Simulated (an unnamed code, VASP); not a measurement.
# SiRu: VASP beside the unnamed code

Contents of INCAR:

```
PREC = Accurate
ENCUT = 500
EDIFF = 1E-6
ISMEAR = -1
SIGMA = 0.04
LREAL = False
LASPH = True
NELM = 120
ALGO = Normal
ISIF = 2
LWAVE = False
LCHARG = False
GGA = PE
NBANDS = 16
GGA_COMPAT = False
```

The input KPOINTS:

```
regular mesh
0
Gamma
  5 5 5
```

The input POSCAR:

```
SiRu
1.0
    2.9161240700      0.0000000000      0.0000000000
    0.0000000000      2.9161240700      0.0000000000
    0.0000000000      0.0000000000      2.9161240700
Ru Si
1 1
Direct
    0.0000000000      0.0000000000      0.0000000000
    0.5000000000      0.5000000000      0.5000000000
```

The input input.yaml:

```yaml
crystal:
  lattice:
    - [2.91612407, 0.0, 0.0]
    - [0.0, 2.91612407, 0.0]
    - [0.0, 0.0, 2.91612407]
  atoms:
    - { symbol: Ru, position: [0.0, 0.0, 0.0] }
    - { symbol: Si, position: [0.5, 0.5, 0.5] }
kpoints:
  mp_grid: { grid: [5, 5, 5] }
scf:
  occupations: { method: fermi_dirac, width: 0.04 }
hamiltonian:
  xc: pbe
  pseudopotentials: { kind: all_electron, lapw: { basis_error: 0.002 } }
output:
  forces: true
  stress: true
  eigenvalues: true
```

Alike in both runs: task single point; functional PBE; k mesh 5 × 5 × 5; occupations fermi-dirac, width 0.04 eV; no spin polarisation.

```csv
,VASP,unnamed code
version,VASP 6.6.1,unnamed code
potentials or method,"VASP PAW PBE potentials, release 64 (Ru_pv, Si), cutoff 500 eV","all-electron LAPW, scalar-relativistic"
```

|  | VASP | unnamed code | unnamed code less VASP |
| --- | --- | --- | --- |
| gap on the k mesh at the Fermi level (eV) | 0.64 | 0.64 | +0.001 |
| least direct gap on the mesh (eV) | 0.64 | 0.64 | +0.001 |
| pressure (GPa) | 5.3 | 5.3 | -0.02 |

The unnamed code ran all-electron here, and VASP with PAW potentials.

The k mesh is coarse, so the values compare programs but aren't converged.

Cost of the runs:

|  | VASP | unnamed code |
| --- | --- | --- |
| wall time | not given | 2.1 s |
| run on | 1 core | 1 thread |
| processor | AMD EPYC 7R13 | Arm Neoverse V2 |
| launch command | `mpirun -np 1 vasp_std > vasp.out` | `dft run input.yaml --threads 1 --pin off --max-ram 3072MiB --backend cpu --events-out ev --progress --plain --runs-dir out` |

Each time is that of a single run on a shared host, so it is rough. A time includes anything else that the run computed. The unnamed code was a development build.
